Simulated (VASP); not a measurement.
Wanted: the native input for a VASP 6.6.1 run.

* Task: single point
* Functional: PBE
* Potentials or basis: VASP PAW PBE potentials, release 64 (Hf_pv, Cl)
* Cutoff: 500 eV
* k mesh: 4 × 3 × 2
* Occupations: gaussian, width 0.2 eV
* Spin: no spin polarisation
* Dipole correction: no
* Further INCAR settings: ALGO = Normal; EDIFF = 1e-06; NBANDS = 36

The structure of Hf2Cl5 lies in POSCAR:

```
Hf2Cl5
1.0
    6.3951141293      0.3483365969      1.2614533053
    2.7604251030      4.2194807295      0.2670312290
    4.9747210693      0.8280994171      7.7374461248
Hf Cl
2 5
Direct
    0.5000000000      0.5000000000      0.0000000000
    0.0000000000      0.5000000000      0.5000000000
    0.0000000000      0.0000000000      0.0000000000
    0.5000000000      0.0000000000      0.5000000000
    0.0000000000      0.0000000000      0.5000000000
    0.5000000000      0.0000000000      0.0000000000
    0.0000000000      0.5000000000      0.0000000000
```

The cell was generated, and may not be a known phase.

The input as run:

INCAR

```
PREC = Accurate
ENCUT = 500
EDIFF = 1E-6
ISMEAR = 0
SIGMA = 0.2
LREAL = False
LASPH = True
NELM = 120
ALGO = Normal
ISIF = 2
LWAVE = False
LCHARG = True
GGA = PE
LELF = True
LVHAR = True
NBANDS = 36
GGA_COMPAT = False
```

KPOINTS

```
Automatic mesh
0
Gamma
  4 3 2
```

Potentials or basis: VASP PAW PBE potentials, release 64 (Hf_pv, Cl).

Run with:

```console
$ cat potpaw_PBE.64/Hf_pv/POTCAR potpaw_PBE.64/Cl/POTCAR > POTCAR
$ mpirun -np 1 vasp_std > vasp.out
```

It gave:

The pressure is -0.4 GPa and the band gap on the k mesh is zero (an odd number of electrons rules out a gap without spin polarisation).

Caveat: the k points lie up to 0.48 Å⁻¹ apart, too coarse for converged energies and pressures of a metal; spin-orbit coupling is left out, which moves the levels of the heavy elements; an odd number of electrons without spin polarisation forces a metal; a magnetic or distorted state may lie lower.

It took 91 s on 1 thread of Intel(R) Xeon(R) Processor (Emerald Rapids), on a shared host, peak memory 0.38 GiB.
